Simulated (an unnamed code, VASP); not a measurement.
**KBr in VASP and in the unnamed code**

```
CELL_PARAMETERS angstrom
4.50329 0.00000 0.00000
-2.25165 3.89996 0.00000
0.00000 0.00000 8.03774
ATOMIC_POSITIONS crystal
K 0.00000 0.00000 0.00000
K 0.33333 0.66667 0.50000
Br 0.66667 0.33333 0.25000
Br 0.66667 0.33333 0.75000
```

Alike in both runs: functional PBEsol; k mesh 6 × 6 × 3; occupations gaussian, width 0.02 eV; no spin polarisation.

The unnamed code relaxed the structure, and its values are those at the end. VASP's run is a single point on that final structure, the one shown.

|  | VASP | unnamed code |
| --- | --- | --- |
| version | VASP 6.6.1 | unnamed code |
| potentials or method | VASP PAW PBE potentials, release 64 (K_sv, Br) | scalar-relativistic, plane waves, PAW |
| plane-wave cutoff (eV) | 520 | 420 |
| valence electrons in the cell | 32 | 32 |

|  | VASP | unnamed code | unnamed code less VASP |
| --- | --- | --- | --- |
| gap on the k mesh at the Fermi level (eV) | 4.00 | 4.00 | +0.002 |
| least direct gap on the mesh (eV) | 4.00 | 4.00 | +0.002 |
| pressure (GPa) | 0.0 | 0.0 | -0.05 |

VASP's potentials were made for PBE, not for PBEsol. With one functional, cell and mesh, what is left measures potentials, basis and numerics.

Time and hardware:

|  | VASP | unnamed code |
| --- | --- | --- |
| wall time | not given | 13 s |
| run on | 1 core | 1 thread |
| processor | AMD EPYC 9R45 (Zen 5) | Arm Neoverse V2 |
| launch command | `mpirun -np 1 vasp_std > vasp.out` | `dft run input.yaml --threads 1 --pin off --max-ram 2560MiB --backend cpu --events-out ev --progress --plain --runs-dir out` |

Each run was timed once on a shared host, so it is rough. The unnamed code's time covers its whole relaxation, of 5 steps. The unnamed code was a development build. These times show the scale of the cost.
